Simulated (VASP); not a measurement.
# SiC (F-43m) in VASP: a series of runs

The runs below take SiC through single point, with LDA.

Program: VASP 6.6.1. These are calculated values, not measurements. Logs are shortened: lines on timing, memory, paths and dates and some standing lists are left out, and cuts for length are marked.

### 1 The cell of the first run

Symmetry: F-43m, No. 216, cubic system. Conventional cell: a = 4.329 Å, b = 4.329 Å, c = 4.329 Å, α = 90.00°, β = 90.00°, γ = 90.00°. Si (site symmetry -43m) has 4 C at 1.87 Å within 2.5 Å. C (site symmetry -43m) has 4 Si at 1.87 Å within 2.5 Å.

### 2 Single point, LDA

The input, INCAR:

```
SYSTEM = SiC
  ALGO = Normal
  EDIFF = 1E-6
  ENCUT = 600
  GGA_COMPAT = .False.
  ISIF = 2
  ISMEAR = 0
  LASPH = .True.
  LCHARG = .False.
  LREAL = .False.
  LWAVE = .False.
  NBANDS = 11
  NELM = 120
  PREC = Accurate
  SIGMA = 0.02
```

The input, KPOINTS:

```
k-points
0
Gamma
  12 12 12
  0 0 0
```

The input, POSCAR:

```
SiC
1.0
    0.0000000000      2.1645334623      2.1645334623
    2.1645334623      0.0000000000      2.1645334623
    2.1645334623      2.1645334623      0.0000000000
Si C
1 1
Direct
    0.0000000000      0.0000000000      0.0000000000
    0.2500000000      0.2500000000      0.2500000000
```

Potentials or basis: VASP PAW LDA potentials, release 64 (Si, C).

Run with:

```console
cat potpaw_LDA.64/Si/POTCAR potpaw_LDA.64/C/POTCAR > POTCAR
mpirun -np 1 vasp_std > vasp.out
```

OUTCAR:

```text
SYSTEM = SiC
   EDIFF = 1E-6
   ENCUT = 600
   ISIF = 2
   ISMEAR = 0
   LASPH = .True.
   LREAL = .False.
   NELM = 120
   PREC = Accurate

 ion  position               nearest neighbor table
   1  0.000  0.000  0.000-   2 1.87   2 1.87   2 1.87   2 1.87
   2  0.250  0.250  0.250-   1 1.87   1 1.87   1 1.87   1 1.87

  LATTYP: Found a face centered cubic cell.
 ALAT       =     4.3290669246

  Lattice vectors:

 A1 = (   0.0000000000,   2.1645334623,   2.1645334623)
 A2 = (   2.1645334623,   0.0000000000,   2.1645334623)
 A3 = (   2.1645334623,   2.1645334623,   0.0000000000)

Analysis of symmetry for initial positions (statically):
=====================================================================
 Subroutine PRICEL returns:
 Original cell was already a primitive cell.

 Routine SETGRP: Setting up the symmetry group for a
 face centered cubic supercell.

 Subroutine GETGRP returns: Found 24 space group operations
 (whereof 24 operations were pure point group operations)
 out of a pool of 48 trial point group operations.

The static configuration has the point symmetry T_d .

Analysis of symmetry for dynamics (positions and initial velocities):
=====================================================================
 Subroutine PRICEL returns:
 Original cell was already a primitive cell.

 Routine SETGRP: Setting up the symmetry group for a
 face centered cubic supercell.

 Subroutine GETGRP returns: Found 24 space group operations
 (whereof 24 operations were pure point group operations)
 out of a pool of 48 trial point group operations.

The dynamic configuration has the point symmetry T_d .

 Subroutine INISYM returns: Found 24 space group operations
 (whereof 24 operations are pure point group operations),
 and found     1 'primitive' translations

----------------------------------------------------------------------------------------

                                     Primitive cell

  volume of cell :      20.2826

  direct lattice vectors                    reciprocal lattice vectors
     0.000000000  2.164533462  2.164533462    -0.230996660  0.230996660  0.230996660
     2.164533462  0.000000000  2.164533462     0.230996660 -0.230996660  0.230996660
     2.164533462  2.164533462  0.000000000     0.230996660  0.230996660 -0.230996660

  length of vectors
     3.061112579  3.061112579  3.061112579     0.400097951  0.400097951  0.400097951

  position of ions in fractional coordinates (direct lattice)
     0.000000000  0.000000000  0.000000000
     0.250000000  0.250000000  0.250000000

  ion indices of the primitive-cell ions
   primitive index   ion index
                 1           1
                 2           2

----------------------------------------------------------------------------------------

 KPOINTS: k-points

Automatic generation of k-mesh.
 Grid dimensions read from file:
 generate k-points for:   12   12   12

 Generating k-lattice:

  Cartesian coordinates                     Fractional coordinates (reciprocal lattice)
    -0.019249722  0.019249722  0.019249722     0.083333333  0.000000000  0.000000000
     0.019249722 -0.019249722  0.019249722     0.000000000  0.083333333  0.000000000
     0.019249722  0.019249722 -0.019249722     0.000000000  0.000000000  0.083333333

  Length of vectors
     0.033341496  0.033341496  0.033341496

  Shift w.r.t. Gamma in fractional coordinates (k-lattice)
     0.000000000  0.000000000  0.000000000

 Subroutine IBZKPT returns following result:
 ===========================================

 Found     72 irreducible k-points:

 Following reciprocal coordinates:
            Coordinates               Weight
  0.000000  0.000000  0.000000      1.000000
  0.083333  0.000000  0.000000      8.000000
  0.166667  0.000000  0.000000      8.000000
  0.250000  0.000000  0.000000      8.000000
  0.333333  0.000000  0.000000      8.000000
  0.416667  0.000000  0.000000      8.000000
[... 16 lines left out ...]
  0.500000  0.166667  0.000000     24.000000
 -0.416667  0.166667  0.000000     24.000000
 [... further k-points ...]
   k-points           NKPTS =     72   k-points in BZ     NKDIM =     72   number of bands    NBANDS=     11
   number of dos      NEDOS =    301   number of ions     NIONS =      2
   total plane-waves  NPLWV =  13824
   dimension x,y,z NGX =    24 NGY =   24 NGZ =   24
   dimension x,y,z NGXF=    48 NGYF=   48 NGZF=   48
   ions per type =               1   1
   NGX,Y,Z   is equivalent  to a cutoff of  13.03, 13.03, 13.03 a.u.
   NGXF,Y,Z  is equivalent  to a cutoff of  26.07, 26.07, 26.07 a.u.
 SYSTEM =  SiC
   PREC   = accura    normal or accurate (medium, high low for compatibility)
   ISTART =      0    job   : 0-new  1-cont  2-samecut
   ICHARG =      2    charge: 1-file 2-atom 10-const
   ISPIN  =      1    spin polarized calculation?
   LNONCOLLINEAR =      F non collinear calculations
   LSORBIT =      F    spin-orbit coupling
   LASPH  =      T    aspherical Exc in radial PAW
   ENCUT  =  600.0 eV  44.10 Ry    6.64 a.u.   6.11  6.11  6.11*2*pi/ulx,y,z
   NELM   =    120;   NELMIN=  2; NELMDL= -5     # of ELM steps
   EDIFF  = 0.1E-05   stopping-criterion for ELM
   LREAL  =      F    real-space projection
   EDIFFG = 0.1E-04   stopping-criterion for IOM
   NSW    =      0    number of steps for IOM
   IBRION =     -1    ionic relax: 0-MD 1-quasi-New 2-CG
   NFREE  =      0    steps in history (QN), initial steepest desc. (CG)
   ISIF   =      2    stress and relaxation
   ISYM   =      2    0-nonsym 1-usesym 2-fastsym
   POTIM  = 0.5000    time-step for ionic-motion
   TEBEG  =    0.0;   TEEND  =   0.0 temperature during run
   PSTRESS=    0.0 pullay stress
   NELECT =       8.0000    total number of electrons
   NUPDOWN=      -1.0000    fix difference up-down
   EMIN   =  10.00;   EMAX   =-10.00  energy-range for DOS
   EFERMI =   0.00;   METHOD = LEGACY
   ISMEAR =     0;   SIGMA  =   0.02  broadening in eV -4-tet -1-fermi 0-gaus
   EFERMI_NEDOS =   21; number of points for ismear=-14 and -15
   IALGO  =     38    algorithm
   IMIX   =      4    mixing-type and parameters
     AMIX     =   0.40;   BMIX     =  1.00
     AMIX_MAG =   1.60;   BMIX_MAG =  1.00
  volume/ion in A,a.u.               =      10.14        68.44
  Fermi-wavevector in a.u.,A,eV,Ry     =   1.200597  2.268799 19.611883  1.441433
  Thomas-Fermi vector in A             =   2.336428
   LORBIT       =      0    0 simple, 1 ext, 2 COOP (PROOUT), +10 PAW based schemes
   GGA     = CA    functional components
   LHFCALC =     F    Hartree Fock is set to
   AEXX    =    0.0000 exact exchange contribution
   IVDW    =     0    specifies the selected vdW correction
   LEPSILON=     F    determine dielectric tensor
   LRPA    =     F    only Hartree local field effects (RPA)
 non-spin polarized calculation
 Gauss-broadening in eV      SIGMA  =   0.02
  energy-cutoff  :      600.00
  volume of cell :       20.28
 maximum number of plane-waves:       700
   NGX = 13   NGY = 13   NGZ = 13

 number of electron       8.0000000 magnetization

 Free energy of the ion-electron system (eV)
  ---------------------------------------------------
  ext. energy  EPLUGINS =         0.00000000
  ---------------------------------------------------
  free energy    TOTEN  =       -16.64476279 eV

  energy without entropy =      -16.64476279  energy(sigma->0) =      -16.64476279

 E-fermi :   8.4835     XC(G=0): -11.6419

 val. band max:        8.2896022268   @ k =   0.0000   0.0000   0.0000
 cond. band min:       9.5775750847   @ k =   0.5000   0.5000   0.0000
 fundamental gap:      1.2879728579
 Fermi energy:         8.4834640159

 k-point     1 :       0.0000    0.0000    0.0000
  band No.  band energies     occupation
      1      -7.1829      2.00000
      2       8.2896      2.00000
      3       8.2896      2.00000
      4       8.2896      2.00000
      5      14.8171      0.00000
      6      15.6204      0.00000
      7      15.6204      0.00000
      8      15.6204      0.00000
      9      22.8663      0.00000
     10      22.8663      0.00000
     11      24.7727      0.00000

 k-point     2 :       0.0833    0.0000    0.0000
  band No.  band energies     occupation
      1      -7.0446      2.00000
      2       7.5694      2.00000
      3       8.1937      2.00000
      4       8.1937      2.00000
      5      14.9938      0.00000
      6      15.7976      0.00000
      7      15.7976      0.00000
      8      15.8158      0.00000
      9      22.0956      0.00000
     10      22.0956      0.00000
     11      24.6502      0.00000

 k-point     3 :       0.1667    0.0000    0.0000
  band No.  band energies     occupation
      1      -6.6331      2.00000
      2       5.9237      2.00000
      3       7.9568      2.00000
      4       7.9568      2.00000
      5      14.7752      0.00000
      6      16.1395      0.00000
      7      16.1395      0.00000
      8      16.7579      0.00000
      9      21.2888      0.00000
     10      21.2888      0.00000
     11      23.9256      0.00000

 k-point     4 :       0.2500    0.0000    0.0000
  band No.  band energies     occupation
      1      -5.9623      2.00000
      2       3.9840      2.00000
      3       7.6788      2.00000
      4       7.6788      2.00000
      5      14.4089      0.00000
      6      16.2116      0.00000
      7      16.2116      0.00000
      8      17.7211      0.00000
      9      21.4356      0.00000
     10      21.4356      0.00000
     11      23.4220      0.00000

 k-point     5 :       0.3333    0.0000    0.0000
  band No.  band energies     occupation
      1      -5.0684      2.00000
      2       2.0710      2.00000
      3       7.4400      2.00000
      4       7.4400      2.00000
      5      14.1082      0.00000
      6      15.9308      0.00000
      7      15.9308      0.00000
      8      18.2315      0.00000
      9      22.6105      0.00000
     10      22.6105      0.00000
     11      23.5578      0.00000
[... 211 lines left out ...]
 k-point    21 :       0.3333    0.1667    0.0000
  band No.  band energies     occupation
      1      -5.2142      2.00000
      2       3.5112      2.00000
      3       6.4856      2.00000
      4       6.5227      2.00000
      5      13.1882      0.00000
      6      15.8951      0.00000
      7      17.3578      0.00000
      8      17.9729      0.00000
      9      20.9856      0.00000
     10      24.4839      0.00000
     11      26.1334      0.00000

 k-point    22 :       0.4167    0.1667    0.0000
  band No.  band energies     occupation
      1      -4.2821      2.00000
      2       1.7998      2.00000
      3       5.9628      2.00000
      4       6.4327      2.00000
      5      13.0491      0.00000
      6      16.2470      0.00000
      7      17.5992      0.00000
      8      17.8523      0.00000
      9      21.7794      0.00000
     10      25.6397      0.00000
     11      26.2390      0.00000

 k-point    23 :       0.5000    0.1667    0.0000
  band No.  band energies     occupation
      1      -3.3571      2.00000
      2       0.4254      2.00000
      3       5.4979      2.00000
      4       6.5169      2.00000
      5      13.1022      0.00000
      6      16.1839      0.00000
      7      17.1553      0.00000
      8      18.9855      0.00000
      9      22.2517      0.00000
     10      25.6320      0.00000
     11      26.5306      0.00000

 k-point    24 :      -0.4167    0.1667    0.0000
  band No.  band energies     occupation
      1      -3.1616      2.00000
      2       0.1699      2.00000
      3       5.1770      2.00000
      4       6.7613      2.00000
      5      13.4144      0.00000
      6      16.0986      0.00000
      7      16.8324      0.00000
      8      19.5117      0.00000
      9      22.9802      0.00000
     10      23.7344      0.00000
     11      26.5198      0.00000

 [... further k-points ...]

------------------------ aborting loop because EDIFF is reached ----------------------------------------

  FORCE on cell =-STRESS in cart. coord.  units (eV):
  Direction    XX          YY          ZZ          XY          YZ          ZX
  --------------------------------------------------------------------------------------
  -------------------------------------------------------------------------------------
  Total        0.0308449      0.0308449      0.0308449     -0.0000000      0.0000000     -0.0000000
  in kB        2.4365263      2.4365263      2.4365263     -0.0000000      0.0000000     -0.0000000
  external PRESSURE =       2.4365263 kB  Pullay stress =       0.0000000 kB

 VOLUME and BASIS-vectors are now :
 -----------------------------------------------------------------------------
  energy-cutoff  :      600.00
  volume of cell :       20.28
      direct lattice vectors                 reciprocal lattice vectors
     0.000000000  2.164533462  2.164533462    -0.230996660  0.230996660  0.230996660
     2.164533462  0.000000000  2.164533462     0.230996660 -0.230996660  0.230996660
     2.164533462  2.164533462  0.000000000     0.230996660  0.230996660 -0.230996660

 POSITION                                       TOTAL-FORCE (eV/Angst)
 -----------------------------------------------------------------------------------
      0.00000      0.00000      0.00000        -0.000000     -0.000000     -0.000000
      1.08227      1.08227      1.08227         0.000000      0.000000      0.000000
 -----------------------------------------------------------------------------------
    total drift:                                0.000000      0.000000      0.000000

  FREE ENERGIE OF THE ION-ELECTRON SYSTEM (eV)
  ---------------------------------------------------
  free  energy   TOTEN  =       -16.6447627902 eV

  energy  without entropy=      -16.6447627902  energy(sigma->0) =      -16.64476279
```

Run time: 9.9 s. Hardware: 1 thread of Intel Xeon 8481C, shared host; peak memory 0.13 GiB.

Results:

* Free energy: -16.6448 eV
* Pressure: 0.2 GPa
* Band gap on the k mesh: 1.29 eV (least direct gap 4.52 eV)

Levels at points of the mesh, in eV from the valence-band top:
```csv
k point,band 1,band 2,band 3,band 4,band 5,band 6,band 7,band 8,band 9
"(0.00, 0.00, 0.00)",-15.47,0.00,0.00,0.00,6.53,7.33,7.33,7.33,14.58
"(0.50, 0.00, 0.00)",-11.78,-8.67,-1.06,-1.06,5.57,7.21,7.21,10.03,16.17
"(0.50, 0.50, 0.00)",-10.28,-7.88,-3.23,-3.23,1.29,4.26,14.06,14.06,14.82
```

A k mesh can miss the band edges.

### 3 Single point, LDA

This run uses another cell than the first one, of 10.36 Å³/atom.

The input, INCAR:

```
PREC     = Accurate       # precision mode
ENCUT    = 600            # plane-wave cutoff, eV
EDIFF    = 1E-6           # SCF threshold, eV
ISMEAR   = 0              # smearing method
SIGMA    = 0.1            # smearing width, eV
LREAL    = F              # projectors in reciprocal space
LASPH    = T              # aspherical terms in the spheres
NELM     = 120            # most SCF steps
ALGO     = Normal         # electronic algorithm
ISIF     = 2              # what is computed and relaxed
LWAVE    = F              # write WAVECAR
LCHARG   = F              # write CHGCAR
NBANDS   = 11             # bands
GGA_COMPAT= F
```

The input, KPOINTS:

```
regular mesh
0
Gamma
  8 8 8
```

The input, POSCAR:

```
SiC
1.0
    0.0000000000      2.1800000000      2.1800000000
    2.1800000000      0.0000000000      2.1800000000
    2.1800000000      2.1800000000      0.0000000000
Si C
1 1
Direct
    0.0000000000      0.0000000000      0.0000000000
    0.2500000000      0.2500000000      0.2500000000
```

Potentials or basis: VASP PAW LDA potentials, release 64 (Si, C).

Run with:

```console
cat potpaw_LDA.64/Si/POTCAR potpaw_LDA.64/C/POTCAR > POTCAR
mpirun -np 1 vasp_std > vasp.out
```

OUTCAR:

```text
PREC = Accurate
   ENCUT = 600
   EDIFF = 1E-6
   ISMEAR = 0
   LREAL = F
   LASPH = T
   NELM = 120
   ISIF = 2

 ion  position               nearest neighbor table
   1  0.000  0.000  0.000-   2 1.89   2 1.89   2 1.89   2 1.89
   2  0.250  0.250  0.250-   1 1.89   1 1.89   1 1.89   1 1.89

  LATTYP: Found a face centered cubic cell.
 ALAT       =     4.3600000000

  Lattice vectors:

[... 520 lines left out ...]
     11      27.1620      0.00000

 [... further k-points ...]

------------------------ aborting loop because EDIFF is reached ----------------------------------------

  FORCE on cell =-STRESS in cart. coord.  units (eV):
  Direction    XX          YY          ZZ          XY          YZ          ZX
  --------------------------------------------------------------------------------------
  -------------------------------------------------------------------------------------
  Total       -0.5771814     -0.5771814     -0.5771814     -0.0000000     -0.0000000     -0.0000000
  in kB      -44.6296480    -44.6296480    -44.6296480     -0.0000000     -0.0000000     -0.0000000
  external PRESSURE =     -44.6296480 kB  Pullay stress =       0.0000000 kB

 VOLUME and BASIS-vectors are now :
 -----------------------------------------------------------------------------
  energy-cutoff  :      600.00
  volume of cell :       20.72
      direct lattice vectors                 reciprocal lattice vectors
     0.000000000  2.180000000  2.180000000    -0.229357798  0.229357798  0.229357798
     2.180000000  0.000000000  2.180000000     0.229357798 -0.229357798  0.229357798
     2.180000000  2.180000000  0.000000000     0.229357798  0.229357798 -0.229357798

 POSITION                                       TOTAL-FORCE (eV/Angst)
 -----------------------------------------------------------------------------------
      0.00000      0.00000      0.00000         0.000000     -0.000000      0.000000
      1.09000      1.09000      1.09000         0.000000      0.000000     -0.000000
 -----------------------------------------------------------------------------------
    total drift:                               -0.000000     -0.000000     -0.000000

  FREE ENERGIE OF THE ION-ELECTRON SYSTEM (eV)
  ---------------------------------------------------
  free  energy   TOTEN  =       -16.6381645906 eV

  energy  without entropy=      -16.6381645906  energy(sigma->0) =      -16.63816459
```

stdout:

```text
POSCAR found type information on POSCAR SiC
 POSCAR found :  2 types and       2 ions
 scaLAPACK will be used
 LDA part: xc-table for (Slater(with rela. corr.)+CA(PZ))
 , standard interpolation
 POSCAR, INCAR and KPOINTS ok, starting setup
 FFT: planning ... GRIDC
 FFT: planning ... GRID_SOFT
 FFT: planning ... GRID
 WAVECAR not read
 entering main loop
```

Run time: 4.7 s. Hardware: 1 thread of Intel Xeon 8481C, shared host; peak memory 0.14 GiB.

What came out:

- Free energy: -16.6382 eV
- Pressure: -4.5 GPa
- Band gap on the k mesh: 1.31 eV (least direct gap 4.50 eV)

Caveat: the cell stands under tension. A k mesh can miss the band edges.
